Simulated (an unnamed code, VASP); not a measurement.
# One calculation of PdAuN, two programs

```
Pd Au N
1.0
     3.86085    0.00000    0.00000
     0.00000    3.86085    0.00000
     0.00000    0.00000    3.65668
Pd Au N
1 1 1
Direct
  0.50000 0.50000 0.00000
  0.00000 0.00000 0.00000
  0.50000 0.50000 0.50000
```

Alike in both runs: task single point; functional PBE; k mesh 12 × 12 × 12; occupations gaussian, width 0.1 eV; no spin polarisation.

|  | VASP | unnamed code |
| --- | --- | --- |
| version | VASP 6.6.1 | unnamed code |
| potentials or method | VASP PAW PBE potentials, release 64 (Pd, Au, N) | scalar-relativistic, plane waves, PAW |
| plane-wave cutoff (eV) | 600 | 420 |
| valence electrons in the cell | 26 | 42 |

VASP gave:

* gap on the k mesh at the Fermi level (eV): none
* pressure (GPa): -0.6
* traceless stress, the component that is largest in VASP (GPa): -0.61

**Question.** Estimate the unnamed code's values.

**Answer.** gap on the k mesh at the Fermi level (eV): none; pressure (GPa): 0.0; traceless stress, the component that is largest in VASP (GPa): -0.01.

A gap of «none» marks a metal or a gap that the smearing closes. VASP's potentials hold 26 valence electrons a cell and the unnamed code's 42, so a difference there can come from the potentials and not from the codes.

Spin-orbit coupling is off throughout.

How long it took:

|  | VASP | unnamed code |
| --- | --- | --- |
| wall time | not given | 59 s |
| run on | 1 core | 1 thread |
| processor | virtual AMD Turin | Intel Xeon Platinum 8259CL (Skylake/Cascade Lake) |
| launch command | `mpirun -np 1 vasp_std > vasp.out` | `dft run input.yaml --threads 1 --pin off --max-ram 2048MiB --backend cpu --events-out ev --progress --plain --runs-dir out` |

Each run was timed once on a host shared with other jobs, which can slow it. A run may also have computed things that aren't shown. The unnamed code was a development build. These times show the scale of the cost.
